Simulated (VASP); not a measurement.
Here is a VASP 6.6.1 calculation.

File POSCAR:

```
Ta3Cu
1.0
   -2.0065070000      2.0065070000      4.2081700000
    2.0065070000     -2.0065070000      4.2081700000
    2.0065070000      2.0065070000     -4.2081700000
Ta Cu
3 1
Direct
    0.5000000000      0.5000000000      0.0000000000
    0.2500000000      0.7500000000      0.5000000000
    0.7500000000      0.2500000000      0.5000000000
    0.0000000000      0.0000000000      0.0000000000
```

File INCAR.step1:

```
SYSTEM = Ta3Cu
PREC = Accurate
ENCUT = 660
ISMEAR = -1
SIGMA = 0.05
LREAL = .FALSE.
LASPH = .TRUE.
NELM = 120
GGA = PE
ALGO = Normal
EDIFF = 1E-5
LWAVE = .TRUE.
LCHARG = .FALSE.
GGA_COMPAT = .FALSE.
IBRION = 2
ISIF = 3
EDIFFG = -0.005
NELMIN = 4
NSW = 100
```

File INCAR.step2:

```
SYSTEM = Ta3Cu
PREC = Accurate
ENCUT = 660
EDIFF = 1E-7
ISMEAR = -1
SIGMA = 0.05
LREAL = .FALSE.
LASPH = .TRUE.
NELM = 120
ALGO = Normal
ISIF = 3
LWAVE = .FALSE.
LCHARG = .FALSE.
METAGGA = R2SCAN
LMIXTAU = .TRUE.
IBRION = 2
NSW = 60
EDIFFG = -0.01
PSTRESS = 50.0
ISTART = 1
GGA_COMPAT = .FALSE.
NELMIN = 4
```

KPOINTS

```
Automatic mesh
0
G
  9 9 9
  0 0 0
```

Potentials or basis: VASP PAW PBE potentials, release 64 (Ta_pv, Cu).

Command:

```sh
$ cat potpaw_PBE.64/Ta_pv/POTCAR potpaw_PBE.64/Cu/POTCAR > POTCAR
$ cp INCAR.step1 INCAR
$ mpirun -np 1 vasp_std > vasp.out
$ cp INCAR.step2 INCAR
$ mpirun -np 1 vasp_std > vasp.out
```

Task: Predict the relaxed volume.

Result: 16.34 Å³/atom.

Task: What does it give for the relaxed cell?

Result: a = 5.018 Å, b = 5.018 Å, c = 5.018 Å, α = 133.50°, β = 133.50°, γ = 67.87°.

Task: Estimate the space group after relaxing (to 0.1 Å).

Result: I4/mmm (No. 139).

The path:
```csv
step,energy change (eV),largest force (eV/Å),pressure (GPa),volume (Å³)
1,0.0000,0.0000,-2.17,67.77
2,0.4244,0.0000,23.36,60.60
3,0.0178,0.0000,4.80,65.41
4,0.0196,0.0000,4.98,65.35
5,0.0211,0.0000,5.14,65.30
6,0.0176,0.0000,4.79,65.42
7,0.0192,0.0000,4.95,65.36
8,0.0194,0.0000,4.98,65.35
```

Caveat: the cell is relaxed towards a set pressure, so the run minimises the enthalpy, not the energy; the PAW data sets were made with another functional, which shifts forces and pressure a little.

Timing: the r2SCAN cell relaxation behind this (4 atoms in its input) took 2 h on one MPI rank of Intel Xeon Platinum 8488C (Sapphire Rapids). The host was shared, so the time is rough.
